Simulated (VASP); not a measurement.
A run of VASP 6.6.1:

The input INCAR:

```
ALGO     = Normal         # electronic algorithm
DIPOL    = 0.5 0.5 0.500
EDIFF    = 1E-7           # SCF threshold, eV
EDIFFG   = -0.005         # ionic threshold
ENCUT    = 500            # plane-wave cutoff, eV
GGA      = PE             # functional
GGA_COMPAT= False        
IBRION   = 2              # ionic algorithm
IDIPOL   = 3            
ISIF     = 3              # what is computed and relaxed
ISMEAR   = -1             # smearing method
LASPH    = True           # aspherical terms in the spheres
LATTICE_CONSTRAINTS= .TRUE. .TRUE. .FALSE.
LCHARG   = False          # write CHGCAR
LDIPOL   = True         
LREAL    = False          # projectors in reciprocal space
LWAVE    = False          # write WAVECAR
NELM     = 120            # most SCF steps
NELMDL   = -8           
NELMIN   = 4            
NSW      = 80             # ionic steps
PREC     = Accurate       # precision mode
SIGMA    = 0.02           # smearing width, eV
```

The input KPOINTS:

```
k-points
0
Gamma
  12 12 1
```

Contents of POSCAR:

```
PtS2
1.0
    3.6207302000      0.0000000000      0.0000000000
   -1.8103651000      3.1356443334      0.0000000000
    0.0000000000      0.0000000000     18.0000000000
Pt S
1 2
Direct
    0.0000000000      0.0000000000      0.5000000000
    0.3333333333      0.6666666667      0.5817355761
    0.6666666667      0.3333333333      0.4182644239
```

Potentials or basis: VASP PAW PBE potentials, release 64 (Pt, S).

Launch:

```console
$ cat potpaw_PBE.64/Pt/POTCAR potpaw_PBE.64/S/POTCAR > POTCAR
$ mpirun -np 1 vasp_std > vasp.out
```

Hardware: 1 thread of AMD EPYC 9R45 96-Core Processor (Zen 5), with other jobs on the host.

Task: Estimate the wall time of this run.

Result: Run time: 7.9 min on 1 thread of AMD EPYC 9R45 96-Core Processor (Zen 5) (shared host), peak memory 0.33 GiB. Counts: scf iterations 131, k points 19, ion steps 9.
